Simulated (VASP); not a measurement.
**Fe: single point with LDA**

Crystal: Fe.

```
Fe
1.0
    -1.43300    1.43300    1.43300
     1.43300   -1.43300    1.43300
     1.43300    1.43300   -1.43300
Fe
1
Direct
  0.00000 0.00000 0.00000
```

| Quantity | Value |
| --- | --- |
| Program | VASP 6.6.1 |
| Task | single point |
| Functional | LDA |
| Potentials or basis | VASP PAW LDA potentials, release 64 (Fe) |
| Cutoff | 600 eV |
| k mesh | 12 × 12 × 12 |
| Occupations | fermi-dirac, width 0.1 eV |
| Spin | no spin polarisation |
| Dipole correction | no |
| Further INCAR settings | ALGO = Normal; EDIFF = 1e-06; NBANDS = 10 |

```
Pressure               : -37.8 GPa
Band gap on the k mesh : zero (bands 4 and 5 overlap by 1.83 eV)
```

Levels at points of the mesh, in eV from the Fermi level:
```csv
k point,band 1,band 2,band 3,band 4,band 5,band 6,band 7,band 8
"(0.00, 0.00, 0.00)",-8.16,-1.51,-1.51,-1.51,-0.04,-0.04,24.59,24.59
"(0.50, 0.00, 0.00)",-4.23,-2.61,-0.06,0.16,0.58,1.17,7.53,18.07
"(0.50, 0.50, 0.50)",-3.93,-3.93,0.91,0.91,0.91,9.73,9.73,9.73
```

Wall time 7.8 s on 1 thread of Intel(R) Xeon(R) Platinum 8259CL CPU @ 2.50GHz (Skylake/Cascade Lake) (shared host), peak memory 0.12 GiB.

Caveat: the cell stands under tension; the run has no spin polarisation. Spin polarisation is off, so any magnetic state and its effect on volume and gap are missing.
